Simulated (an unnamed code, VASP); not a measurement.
## One calculation of SnSe2, two programs

Contents of INCAR:

```
PREC = Accurate
ENCUT = 520
EDIFF = 1E-6
ISMEAR = 0
SIGMA = 0.05
LREAL = F
LASPH = T
NELM = 100
ALGO = Normal
ISIF = 2
LWAVE = F
LCHARG = F
GGA = PE
NBANDS = 20
```

File KPOINTS:

```
regular mesh
0
Gamma
  12 12 4
```

The input POSCAR:

```
SnSe2
1.0
    3.8717468171      0.0000000000      0.0000000000
   -1.9358734086      3.3530311007      0.0000000000
    0.0000000000      0.0000000000      6.9880221146
Sn Se
1 2
Direct
    0.0000000000      0.0000000000      0.0000000000
    0.3257455964      0.6514911929      0.2229558989
    0.6590789298      0.3181578595      0.7666572795
```

Input for the unnamed code:

```yaml
crystal:
  lattice:
    - [3.8717468171, 0.0, 0.0]
    - [-1.9358734086, 3.3530311007, 0.0]
    - [0.0, 0.0, 6.9880221146]
  atoms:
    - { symbol: Sn, position: [0.0, 0.0, 0.0] }
    - { symbol: Se, position: [0.3257455964, 0.6514911929, 0.2229558989] }
    - { symbol: Se, position: [0.6590789298, 0.3181578595, 0.7666572795] }
basis:
  ecutwfc: 420
kpoints:
  mp_grid: { grid: [12, 12, 4] }
hamiltonian:
  xc: pbe
scf:
  occupations: { method: gaussian, width: 0.05 }
output:
  forces: true
  stress: true
  eigenvalues: true
  write_density: true
  write_potential: true
  elf: true
  volumetric_format: npy
```

Change from the starting cell: all Se atoms moved +0.062 Å, as atom 2 towards its neighbour atom 1 (Sn) at 2.746 Å.

Alike in both runs: task single point; functional PBE; k mesh 12 × 12 × 4; occupations gaussian, width 0.05 eV; no spin polarisation.

|  | VASP | unnamed code |
| --- | --- | --- |
| version | VASP 6.6.1 | unnamed code |
| potentials or method | VASP PAW PBE potentials, release 64 (Sn_d, Se) | scalar-relativistic, plane waves, PAW |
| plane-wave cutoff (eV) | 520 | 420 |
| valence electrons in the cell | 26 | 46 |

The unnamed code gave:

- gap on the k mesh at the Fermi level (eV): 0.66
- least direct gap on the mesh (eV): 1.06
- pressure (GPa): 0.1
- traceless stress, the component that is largest in VASP (GPa): 0.14
- rms of the force components (eV/Å): 0.239

Problem. What did VASP give for the same quantities?

Solution. gap on the k mesh at the Fermi level (eV): 0.66; least direct gap on the mesh (eV): 1.06; pressure (GPa): 0.1; traceless stress, the component that is largest in VASP (GPa): 0.14; rms of the force components (eV/Å): 0.241.

Atom by atom the forces differ by 0.006 eV/Å (rms over components). VASP's potentials hold 26 valence electrons a cell and the unnamed code's 46, so a difference there can come from the potentials and not from the codes.

How long it took:

- unnamed code: 38 s of wall time on 1 thread of an Arm Neoverse V2, started by `dft run input.yaml --threads 1 --pin off --max-ram 2560MiB --backend cpu --events-out ev --progress --plain --runs-dir out`.

Each time is that of a single run on a host shared with other jobs, which can slow it. A time includes anything else that the run computed. The unnamed code was a development build. These times show the scale of the cost.
